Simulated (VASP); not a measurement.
Crystal: InAs.

```xyz
2
Lattice="0.0000 2.8773 2.8773 2.8773 0.0000 2.8773 2.8773 2.8773 0.0000" Properties=species:S:1:pos:R:3 pbc="T T T"
In    2.8773    2.8773    2.8773
As    0.0000    0.0000    0.0000
```

Base run:

* Program: VASP 6.6.1
* Functional: r2SCAN
* Potentials or basis: VASP PAW PBE potentials, release 64 (In_d, As)
* Cutoff: 550 eV
* k mesh: 8 × 8 × 8
* Occupations: fermi-dirac, width 0.05 eV
* Spin: no spin polarisation

Its results: band gap on the k mesh zero (bands 9 and 10 overlap by 2.65 eV); pressure -2.3 GPa.

The run is repeated on the same cell with these changes: functional from r2SCAN to r2SCAN0; cutoff from 550 eV to 520 eV; k mesh from 8 × 8 × 8 to 4 × 4 × 4. What comes out?

Band gap on the k mesh zero (bands 9 and 10 overlap by 3.41 eV); pressure -3.6 GPa.

Several settings changed at once.

Caveats: some runs use coarse meshes; the PAW data sets were made with another functional, which shifts forces and pressure a little; spin-orbit coupling is left out, which moves the levels of the heavy elements.

Wall times with 2 atoms in the input: r2SCAN single point, 60 s on one MPI rank of Intel Xeon Platinum 8259CL (Skylake/Cascade Lake); r2SCAN0 single point, 11 min on one MPI rank of Intel Xeon Platinum 8488C (Sapphire Rapids). Each time covers all that its run computed. The hosts were shared with other jobs, which can slow a run.
